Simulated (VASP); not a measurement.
The system is BeSn2S3.

```
Be Sn S
1.0
     6.35908    0.00000    0.00000
    -3.17954    5.50712    0.00000
     0.00000    0.00000    3.65890
Be Sn S
1 2 3
Direct
  0.00000 0.00000 0.50000
  0.33333 0.66667 0.50000
  0.66667 0.33333 0.50000
  0.00000 0.50000 0.00000
  0.50000 0.00000 0.00000
  0.50000 0.50000 0.00000
```

The cell was generated, and may not be a known phase.

* Program: VASP 6.6.1
* Task: relaxation of cell and atoms
* Functional: PBE
* Potentials or basis: VASP PAW PBE potentials, release 64 (Be, Sn_d, S)
* Cutoff: 600 eV
* k mesh: 2 × 2 × 3
* Occupations: gaussian, width 0.15 eV
* Spin: no spin polarisation

At the start: pressure 11.6 GPa; volume 21.36 Å³/atom.

How do energy, volume and symmetry change on relaxing?

Over 5 steps the energy falls by 215.9 meV/atom and the volume is 26.34 Å³/atom (+23.3 %); space group P6/mmm (No. 191, to 0.1 Å) before and after.

Step by step:
```tsv
step	energy change (eV)	largest force (eV/Å)	pressure (GPa)	volume (Å³)
1	0.0000	0.0000	11.61	128.14
2	-1.0999	0.0000	-1.54	158.81
3	-1.0999	0.0000	-1.56	158.93
4	-1.2952	0.0000	-0.49	158.05
5	-1.2954	0.0000	-0.45	158.02
```

Final structure:
```cif
data_structure
_symmetry_space_group_name_H-M 'P 1'
_symmetry_Int_Tables_number 1
_cell_length_a 7.1428
_cell_length_b 7.1428
_cell_length_c 3.5765
_cell_angle_alpha 90.000
_cell_angle_beta 90.000
_cell_angle_gamma 120.000
_cell_volume 158.02
loop_
_atom_site_label
_atom_site_type_symbol
_atom_site_fract_x
_atom_site_fract_y
_atom_site_fract_z
_atom_site_occupancy
Be1 Be 0.00000 0.00000 0.50000 1
Sn1 Sn 0.33333 0.66667 0.50000 1
Sn2 Sn 0.66667 0.33333 0.50000 1
S1 S 0.00000 0.50000 0.00000 1
S2 S 0.50000 0.00000 0.00000 1
S3 S 0.50000 0.50000 0.00000 1
```

Caveat: the k points lie up to 0.59 Å⁻¹ apart in the final cell; the volume moved by over 15 % at a fixed basis, so the end points are rough.

Time and hardware: the PBE cell relaxation behind this (6 atoms in its input) took 1.7 min on one MPI rank of Intel Xeon (Emerald Rapids). Command: `mpirun -np 1 vasp_std > vasp.out`. The host was shared with other jobs.
